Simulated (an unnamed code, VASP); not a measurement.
One calculation of BaTiO3, two programs

```xyz
5
Lattice="3.9104 0.0000 0.0000 0.0000 2.8192 2.8354 0.0000 -2.8192 2.8354" Properties=species:S:1:pos:R:3 pbc="T T T"
Ba    0.0000    0.0000    0.0319
Ti    1.9552    0.0000    2.9396
O     0.0000    0.0000    2.7883
O     1.9552   -1.3845    4.1998
O     1.9552    1.3845    4.1998
```

Alike in both runs: functional r2SCAN; k mesh 8 × 8 × 8; occupations fermi-dirac, width 0.02 eV; no spin polarisation.

The unnamed code relaxed the structure, and its values are those at the end. VASP's run is a single point on that final structure, the one shown.

|  | VASP | unnamed code |
| --- | --- | --- |
| version | VASP 6.6.1 | unnamed code |
| potentials or method | VASP PAW PBE potentials, release 64 (Ba_sv, Ti_sv, O) | PAW plane waves |
| plane-wave cutoff (eV) | 660 | 500 |
| valence electrons in the cell | 40 | 40 |

|  | VASP | unnamed code | unnamed code less VASP |
| --- | --- | --- | --- |
| gap on the k mesh at the Fermi level (eV) | 2.51 | 2.54 | +0.027 |
| pressure (GPa) | 7.8 | 5.8 | -1.94 |
| rms of the force components (eV/Å) | 0.046 | 0.000 | -0.0458 |

VASP's potentials were made for PBE, not for r2SCAN. The unnamed code's warnings: stress scf threshold loose.

Spin-orbit coupling is off throughout.

How long it took:

|  | unnamed code | VASP |
| --- | --- | --- |
| wall time | 96 s | not given |
| run on | 2 threads | 1 core |
| processor | Intel Xeon Platinum 8488C (Sapphire Rapids) | virtual AMD Turin |
| launch command | `dft run input.yaml --threads 2 --pin off --max-ram 5632MiB --backend cpu --events-out ev --progress --plain --runs-dir out` | `mpirun -np 1 vasp_std > vasp.out` |

Each time is that of a single run on a shared host, so it is rough. The unnamed code's time covers its whole relaxation, of 6 steps. The unnamed code was a development build.
